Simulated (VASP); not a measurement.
# Ni (Pm-3m) in VASP: notebook

Runs on Ni. Level: PBE. Tasks: single point.

Everything below comes from runs of VASP 6.6.1. Logs are shortened: lines on timing, memory, paths and dates and some standing lists are left out, and cuts for length are marked.

### Step 1. The cell of the first run

Symmetry: Pm-3m, No. 221, cubic system. Conventional cell: a = 2.327 Å, b = 2.327 Å, c = 2.327 Å, α = 90.00°, β = 90.00°, γ = 90.00°. Within 3.1 Å of Ni (site symmetry m-3m) lie 6 Ni at 2.33 Å.

### Step 2. Single point, PBE

File INCAR:

```
PREC = Accurate ; ENCUT = 600
EDIFF = 1E-6 ; ISMEAR = -1
SIGMA = 0.1 ; LREAL = F
LASPH = T ; NELM = 120
ALGO = Normal ; ISIF = 2
LWAVE = F ; LCHARG = F
GGA = PE ; NBANDS = 11
GGA_COMPAT = F
```

File KPOINTS:

```
Automatic mesh
0
Gamma
  22 22 22
```

File POSCAR:

```
Ni
1.0
    2.3265230022      0.0000000000      0.0000000000
    0.0000000000      2.3265230022      0.0000000000
    0.0000000000      0.0000000000      2.3265230022
Ni
1
Direct
    0.0000000000      0.0000000000      0.0000000000
```

Potentials or basis: VASP PAW PBE potentials, release 64 (Ni).

Command:

```console
> cat potpaw_PBE.64/Ni/POTCAR > POTCAR
> mpirun -np 1 vasp_std > vasp.out
```

OUTCAR:

```text
PREC = Accurate
   ENCUT = 600
   EDIFF = 1E-6
   ISMEAR = -1
   LREAL = F
   LASPH = T
   NELM = 120
   ISIF = 2
   GGA = PE

 ion  position               nearest neighbor table
   1  0.000  0.000  0.000-

  LATTYP: Found a simple cubic cell.
 ALAT       =     2.3265230022

  Lattice vectors:

 A1 = (   2.3265230022,   0.0000000000,   0.0000000000)
 A2 = (   0.0000000000,   2.3265230022,   0.0000000000)
 A3 = (   0.0000000000,   0.0000000000,   2.3265230022)

Analysis of symmetry for initial positions (statically):
=====================================================================
 Subroutine PRICEL returns:
 Original cell was already a primitive cell.

 Routine SETGRP: Setting up the symmetry group for a
 simple cubic supercell.

 Subroutine GETGRP returns: Found 48 space group operations
 (whereof 48 operations were pure point group operations)
 out of a pool of 48 trial point group operations.

The static configuration has the point symmetry O_h .

Analysis of symmetry for dynamics (positions and initial velocities):
=====================================================================
 Subroutine PRICEL returns:
 Original cell was already a primitive cell.

 Routine SETGRP: Setting up the symmetry group for a
 simple cubic supercell.

 Subroutine GETGRP returns: Found 48 space group operations
 (whereof 48 operations were pure point group operations)
 out of a pool of 48 trial point group operations.

The dynamic configuration has the point symmetry O_h .

 Subroutine INISYM returns: Found 48 space group operations
 (whereof 48 operations are pure point group operations),
 and found     1 'primitive' translations

----------------------------------------------------------------------------------------

                                     Primitive cell

  volume of cell :      12.5928

  direct lattice vectors                    reciprocal lattice vectors
     2.326523002  0.000000000  0.000000000     0.429825967  0.000000000  0.000000000
     0.000000000  2.326523002  0.000000000     0.000000000  0.429825967  0.000000000
     0.000000000  0.000000000  2.326523002     0.000000000  0.000000000  0.429825967

  length of vectors
     2.326523002  2.326523002  2.326523002     0.429825967  0.429825967  0.429825967

  position of ions in fractional coordinates (direct lattice)
     0.000000000  0.000000000  0.000000000

  ion indices of the primitive-cell ions
   primitive index   ion index
                 1           1

----------------------------------------------------------------------------------------

 KPOINTS: Automatic mesh

Automatic generation of k-mesh.
 Grid dimensions read from file:
 generate k-points for:   22   22   22

 Generating k-lattice:

  Cartesian coordinates                     Fractional coordinates (reciprocal lattice)
     0.019537544  0.000000000  0.000000000     0.045454545  0.000000000  0.000000000
     0.000000000  0.019537544  0.000000000     0.000000000  0.045454545  0.000000000
     0.000000000  0.000000000  0.019537544     0.000000000  0.000000000  0.045454545

  Length of vectors
     0.019537544  0.019537544  0.019537544

  Shift w.r.t. Gamma in fractional coordinates (k-lattice)
     0.000000000  0.000000000  0.000000000

 Subroutine IBZKPT returns following result:
 ===========================================

 Found    364 irreducible k-points:

 Following reciprocal coordinates:
            Coordinates               Weight
  0.000000  0.000000  0.000000      1.000000
  0.045455  0.000000  0.000000      6.000000
  0.090909  0.000000  0.000000      6.000000
  0.136364  0.000000  0.000000      6.000000
  0.181818  0.000000  0.000000      6.000000
  0.227273  0.000000  0.000000      6.000000
[... 16 lines left out ...]
  0.500000  0.045455  0.000000     12.000000
  0.090909  0.090909  0.000000     12.000000
 [... further k-points ...]
   k-points           NKPTS =    364   k-points in BZ     NKDIM =    364   number of bands    NBANDS=     11
   number of dos      NEDOS =    301   number of ions     NIONS =      1
   total plane-waves  NPLWV =   8000
   dimension x,y,z NGX =    20 NGY =   20 NGZ =   20
   dimension x,y,z NGXF=    40 NGYF=   40 NGZF=   40
   ions per type =               1
   NGX,Y,Z   is equivalent  to a cutoff of  14.29, 14.29, 14.29 a.u.
   NGXF,Y,Z  is equivalent  to a cutoff of  28.58, 28.58, 28.58 a.u.
 SYSTEM =  unknown system
   PREC   = accura    normal or accurate (medium, high low for compatibility)
   ISTART =      0    job   : 0-new  1-cont  2-samecut
   ICHARG =      2    charge: 1-file 2-atom 10-const
   ISPIN  =      1    spin polarized calculation?
   LNONCOLLINEAR =      F non collinear calculations
   LSORBIT =      F    spin-orbit coupling
   LASPH  =      T    aspherical Exc in radial PAW
   ENCUT  =  600.0 eV  44.10 Ry    6.64 a.u.   4.65  4.65  4.65*2*pi/ulx,y,z
   NELM   =    120;   NELMIN=  2; NELMDL= -5     # of ELM steps
   EDIFF  = 0.1E-05   stopping-criterion for ELM
   LREAL  =      F    real-space projection
   EDIFFG = 0.1E-04   stopping-criterion for IOM
   NSW    =      0    number of steps for IOM
   IBRION =     -1    ionic relax: 0-MD 1-quasi-New 2-CG
   NFREE  =      0    steps in history (QN), initial steepest desc. (CG)
   ISIF   =      2    stress and relaxation
   ISYM   =      2    0-nonsym 1-usesym 2-fastsym
   POTIM  = 0.5000    time-step for ionic-motion
   TEBEG  =    0.0;   TEEND  =   0.0 temperature during run
   PSTRESS=    0.0 pullay stress
   NELECT =      10.0000    total number of electrons
   NUPDOWN=      -1.0000    fix difference up-down
   EMIN   =  10.00;   EMAX   =-10.00  energy-range for DOS
   EFERMI =   0.00;   METHOD = LEGACY
   ISMEAR =    -1;   SIGMA  =   0.10  broadening in eV -4-tet -1-fermi 0-gaus
   EFERMI_NEDOS =   21; number of points for ismear=-14 and -15
   IALGO  =     38    algorithm
   IMIX   =      4    mixing-type and parameters
     AMIX     =   0.40;   BMIX     =  1.00
     AMIX_MAG =   1.60;   BMIX_MAG =  1.00
  volume/ion in A,a.u.               =      12.59        84.98
  Fermi-wavevector in a.u.,A,eV,Ry     =   1.516006  2.864835 31.269903  2.298273
  Thomas-Fermi vector in A             =   2.625453
   LORBIT       =      0    0 simple, 1 ext, 2 COOP (PROOUT), +10 PAW based schemes
   GGA     = PE    functional components
   LHFCALC =     F    Hartree Fock is set to
   AEXX    =    0.0000 exact exchange contribution
   IVDW    =     0    specifies the selected vdW correction
   LEPSILON=     F    determine dielectric tensor
   LRPA    =     F    only Hartree local field effects (RPA)
 non-spin polarized calculation
  energy-cutoff  :      600.00
  volume of cell :       12.59
 maximum number of plane-waves:       443
 NGX is ok and might be reduce to    20
   NGX =  9   NGY =  9   NGZ =  9

 number of electron      10.0000000 magnetization

 number of electron       9.9999988 magnetization

 Free energy of the ion-electron system (eV)
  ---------------------------------------------------
  ext. energy  EPLUGINS =         0.00000000
  ---------------------------------------------------
  free energy    TOTEN  =        -4.79730420 eV

  energy without entropy =       -4.71961246  energy(sigma->0) =       -4.75845833

 E-fermi :   7.4003     XC(G=0): -12.3128

 val. band max:        7.3985298035   @ k =   0.0455   0.0455   0.0000
 cond. band min:       7.4008970276   @ k =   0.2273   0.0909   0.0000
 fundamental gap:      0.0023672240
 Fermi energy:         7.4002527284

 k-point     1 :       0.0000    0.0000    0.0000
  band No.  band energies     occupation
      1      -0.5069      2.00000
      2       4.1197      2.00000
      3       4.1197      2.00000
      4       7.4452      0.77892
      5       7.4452      0.77892
      6       7.4452      0.77891
      7      26.9266      0.00000
      8      26.9266      0.00000
      9      26.9266      0.00000
     10      30.7381      0.00000
     11      30.7381      0.00000

 k-point     2 :       0.0455    0.0000    0.0000
  band No.  band energies     occupation
      1      -0.4456      2.00000
      2       4.1282      2.00000
      3       4.1469      2.00000
      4       7.4220      0.89193
      5       7.4220      0.89193
      6       7.4471      0.77011
      7      25.9882      0.00000
      8      27.0097      0.00000
      9      27.0097      0.00000
     10      30.7524      0.00000
     11      31.4583      0.00000

 k-point     3 :       0.0909    0.0000    0.0000
  band No.  band energies     occupation
      1      -0.2632      2.00000
      2       4.1532      2.00000
      3       4.2274      2.00000
      4       7.3547      1.22408
      5       7.3547      1.22408
      6       7.4525      0.74471
      7      24.2013      0.00000
      8      27.2569      0.00000
      9      27.2569      0.00000
     10      30.7953      0.00000
     11      32.4246      0.00000

 k-point     4 :       0.1364    0.0000    0.0000
  band No.  band energies     occupation
      1       0.0356      2.00000
      2       4.1927      2.00000
      3       4.3577      2.00000
      4       7.2502      1.63541
      5       7.2502      1.63541
      6       7.4610      0.70529
      7      22.2690      0.00000
      8      27.6613      0.00000
      9      27.6613      0.00000
     10      30.8671      0.00000
     11      32.9600      0.00000
[... 239 lines left out ...]
 k-point    22 :       0.4545    0.0455    0.0000
  band No.  band energies     occupation
      1       3.6229      2.00000
      2       4.5714      2.00000
      3       5.9187      2.00000
      4       6.4202      1.99989
      5       6.8090      1.99460
      6       7.5153      0.48094
      7      11.6053      0.00000
      8      31.2585      0.00000
      9      33.0567      0.00000
     10      33.7940      0.00000
     11      33.9915      0.00000

 k-point    23 :       0.5000    0.0455    0.0000
  band No.  band energies     occupation
      1       3.7408      2.00000
      2       4.5808      2.00000
      3       5.9484      2.00000
      4       6.4007      1.99991
      5       6.9172      1.98417
      6       7.5172      0.47391
      7      11.2588      0.00000
      8      31.4980      0.00000
      9      33.4004      0.00000
     10      33.5808      0.00000
     11      34.3636      0.00000

 k-point    24 :       0.0909    0.0909    0.0000
  band No.  band energies     occupation
      1      -0.0215      2.00000
      2       4.2228      2.00000
      3       4.3006      2.00000
      4       7.2618      1.59932
      5       7.3481      1.25516
      6       7.3778      1.11196
      7      24.1597      0.00000
      8      24.8064      0.00000
      9      27.5850      0.00000
     10      31.6198      0.00000
     11      34.1077      0.00000

 [... further k-points ...]
[... 5 lines left out ...]
  --------------------------------------------------------------------------------------
  -------------------------------------------------------------------------------------
  Total       -0.0117695     -0.0117695     -0.0117695      0.0000000      0.0000000     -0.0000000
  in kB       -1.4974293     -1.4974293     -1.4974293      0.0000000      0.0000000     -0.0000000
  external PRESSURE =      -1.4974293 kB  Pullay stress =       0.0000000 kB

 VOLUME and BASIS-vectors are now :
 -----------------------------------------------------------------------------
  energy-cutoff  :      600.00
  volume of cell :       12.59
      direct lattice vectors                 reciprocal lattice vectors
     2.326523002  0.000000000  0.000000000     0.429825967  0.000000000  0.000000000
     0.000000000  2.326523002  0.000000000     0.000000000  0.429825967  0.000000000
     0.000000000  0.000000000  2.326523002     0.000000000  0.000000000  0.429825967

 POSITION                                       TOTAL-FORCE (eV/Angst)
 -----------------------------------------------------------------------------------
      0.00000      0.00000      0.00000         0.000000      0.000000      0.000000
 -----------------------------------------------------------------------------------
    total drift:                               -0.000000      0.000000      0.000000

  FREE ENERGIE OF THE ION-ELECTRON SYSTEM (eV)
  ---------------------------------------------------
  free  energy   TOTEN  =        -4.7973041957 eV

  energy  without entropy=       -4.7196124596  energy(sigma->0) =       -4.75845833
```

Wall time 35 s (1 thread of Intel Xeon Platinum 8259CL at 2.50GHz (Skylake/Cascade Lake), shared host); peak memory 0.17 GiB.

What came out:

* Free energy: -4.7973 eV
* Pressure: -0.1 GPa
* Band gap on the k mesh: zero (band 5 reaches 8.21 eV, above the bottom of band 6 at 6.96 eV)

Caveat: the run has no spin polarisation.

### Step 3. Single point, PBE, non-collinear spin, zero start, spin-orbit coupling

File INCAR:

```
SYSTEM = Ni
  PREC = Accurate
  ENCUT = 600
  EDIFF = 1E-6
  ISMEAR = -1
  SIGMA = 0.1
  LREAL = .False.
  LASPH = .True.
  NELM = 200
  ALGO = Normal
  ISIF = 2
  LWAVE = .False.
  LCHARG = .False.
  LNONCOLLINEAR = .True.
  MAGMOM = 0 0 0
  LORBIT = 11
  LSORBIT = .True.
  GGA_COMPAT = .False.
  LORBMOM = .True.
  LMAXMIX = 4
  GGA = PE
  NBANDS = 21
```

File KPOINTS:

```
regular mesh
0
Gamma
  13 13 13
  0 0 0
```

POSCAR is that of step 2.

Potentials or basis: VASP PAW PBE potentials, release 64 (Ni).

Command:

```console
> cat potpaw_PBE.64/Ni/POTCAR > POTCAR
> mpirun -np 1 vasp_ncl > vasp.out
```

OUTCAR:

```text
SYSTEM = Ni
   PREC = Accurate
   ENCUT = 600
   EDIFF = 1E-6
   ISMEAR = -1
   LREAL = .False.
   LASPH = .True.
   NELM = 200
   ISIF = 2
   LNONCOLLINEAR = .True.
   LORBIT = 11
   LSORBIT = .True.
   GGA = PE

 ion  position               nearest neighbor table
   1  0.000  0.000  0.000-

  LATTYP: Found a simple cubic cell.
 ALAT       =     2.3265230022

  Lattice vectors:

 A1 = (   2.3265230022,   0.0000000000,   0.0000000000)
 A2 = (   0.0000000000,   2.3265230022,   0.0000000000)
 A3 = (   0.0000000000,   0.0000000000,   2.3265230022)

Analysis of symmetry for initial positions (statically):
=====================================================================
 Subroutine PRICEL returns:
 Original cell was already a primitive cell.

 Routine SETGRP: Setting up the symmetry group for a
 simple cubic supercell.

 Subroutine GETGRP returns: Found 48 space group operations
 (whereof 48 operations were pure point group operations)
 out of a pool of 48 trial point group operations.

The static configuration has the point symmetry O_h .

Analysis of symmetry for dynamics (positions and initial velocities):
=====================================================================
 Subroutine PRICEL returns:
 Original cell was already a primitive cell.

 Routine SETGRP: Setting up the symmetry group for a
 simple cubic supercell.
[... 781 lines left out ...]

  energy  without entropy=       -4.7324152150  energy(sigma->0) =       -4.77069741

 orbital moment (x)

 # of ion     p       d       tot
 ----------------------------------------
  1        -0.000  -0.000  -0.000
 ----------------------------------------
           -0.000  -0.000  -0.000

 orbital moment (y)

 # of ion     p       d       tot
 ----------------------------------------
  1         0.000   0.000   0.000
 ----------------------------------------
            0.000   0.000   0.000

 orbital moment (z)

 # of ion     p       d       tot
 ----------------------------------------
  1         0.000   0.000   0.000
 ----------------------------------------
            0.000   0.000   0.000

 Spin-Orbit-Coupling matrix elements

 Ion:    1  E_soc:     -0.0222384
 l=   1
     0.0000000    -0.0003423    -0.0003423
    -0.0003423     0.0000000    -0.0003423
    -0.0003423    -0.0003423     0.0000000
 l=   2
     0.0000000    -0.0012882     0.0000000    -0.0012882    -0.0020759
    -0.0012882     0.0000000    -0.0015569    -0.0012882    -0.0005190
     0.0000000    -0.0015569     0.0000000    -0.0015569     0.0000000
    -0.0012882    -0.0012882    -0.0015569     0.0000000    -0.0005190
    -0.0020759    -0.0005190     0.0000000    -0.0005190     0.0000000
 l=   3
     0.0000000     0.0000000     0.0000000     0.0000000     0.0000000     0.0000000     0.0000000
     0.0000000     0.0000000     0.0000000     0.0000000     0.0000000     0.0000000     0.0000000
     0.0000000     0.0000000     0.0000000     0.0000000     0.0000000     0.0000000     0.0000000
     0.0000000     0.0000000     0.0000000     0.0000000     0.0000000     0.0000000     0.0000000
     0.0000000     0.0000000     0.0000000     0.0000000     0.0000000     0.0000000     0.0000000
     0.0000000     0.0000000     0.0000000     0.0000000     0.0000000     0.0000000     0.0000000
     0.0000000     0.0000000     0.0000000     0.0000000     0.0000000     0.0000000     0.0000000

 total charge

# of ion       s       p       d       tot
------------------------------------------
    1        0.508   0.383   8.362   9.252

 magnetization (x)

# of ion       s       p       d       tot
------------------------------------------
    1        0.000   0.000   0.000   0.000

 magnetization (y)

# of ion       s       p       d       tot
------------------------------------------
    1        0.000   0.000  -0.000  -0.000

 magnetization (z)

# of ion       s       p       d       tot
------------------------------------------
    1        0.000  -0.000   0.000   0.000
```

Wall time 42 s (1 thread of Intel Xeon Platinum 8259CL at 2.50GHz (Skylake/Cascade Lake), shared host); peak memory 0.18 GiB.

What came out:

| Item | Value |
| --- | --- |
| Free energy | -4.8090 eV |
| Pressure | -0.2 GPa |
| Net moment | 0.00 μB per cell |
| Valence electrons inside the program's atomic spheres | Ni 9.25 |

Moments on the atoms (μB; x, y, z):
```
Ni  0.00 0.00 0.00
```

### Step 4. Single point, PBE, collinear spin, ferromagnetic start

This run uses another cell than the first one, of 12.62 Å³/atom, 1.002 times its volume.

File INCAR:

```
ALGO = Normal
EDIFF = 1E-6
ENCUT = 600
GGA = PE
GGA_COMPAT = F
ISIF = 2
ISMEAR = -1
ISPIN = 2
LASPH = T
LCHARG = T
LELF = T
LMAXMIX = 4
LORBIT = 11
LREAL = F
LVHAR = T
LWAVE = F
MAGMOM = 0.575
NBANDS = 15
NELM = 200
PREC = Accurate
SIGMA = 0.1
```

File KPOINTS:

```
k-points
0
Gamma
  7 7 7
```

File POSCAR:

```
Ni
1.0
    2.3283263099      0.0000000000      0.0000000000
    0.0000000000      2.3283263099      0.0000000000
    0.0000000000      0.0000000000      2.3283263099
Ni
1
Direct
    0.0000000000      0.0000000000      0.0000000000
```

Command:

```console
> cat potpaw_PBE.64/Ni/POTCAR > POTCAR
> mpirun -np 1 vasp_std > vasp.out
```

It took 18 s on 1 thread of AMD EPYC 7R43 (Zen 3), shared host; peak memory 0.09 GiB.

The run converged. Its results:

| Item | Value |
| --- | --- |
| Free energy | -4.8258 eV |
| Pressure | -0.6 GPa |
| Net moment | 0.32 μB per cell |
| Site moments | Ni +0.32 μB |
| Valence electrons inside the program's atomic spheres | Ni 9.25 |

Levels at points of the mesh, in eV from the Fermi level:
Spin up:
```csv
k point,band 2,band 3,band 4,band 5,band 6,band 7,band 8,band 9
"(0.00, 0.00, 0.00)",-3.44,-3.44,-0.24,-0.24,-0.24,19.42,19.42,19.42
```
Spin down:
| k point | band 3 | band 4 | band 5 | band 6 | band 7 | band 8 |
| --- | --- | --- | --- | --- | --- | --- |
| (0.00, 0.00, 0.00) | -3.24 | 0.18 | 0.18 | 0.18 | 19.48 | 19.48 |

Caveat: the k points lie up to 0.39 Å⁻¹ apart.

### Step 5. The runs side by side

```tsv
spin	cell	k mesh	gap on the mesh (eV)	pressure (GPa)	moment (μB)
off	a = 2.327 Å, 1 atom	22 × 22 × 22	none	-0.1	-
non-collinear, zero start, SOC	a = 2.327 Å, 1 atom	13 × 13 × 13	-	-0.2	0.00
collinear, ferromagnetic start	a = 2.328 Å, 1 atom	7 × 7 × 7	none	-0.6	0.32
```

Alike in all rows: task single point; level PBE; potentials or basis VASP PAW PBE potentials, release 64 (Ni); cutoff (eV) 600; smearing fermi-dirac 0.1 eV.

Caveats: some runs use coarse meshes.

Total energies depend on the potentials used, so only differences within one code and one set of settings carry meaning.
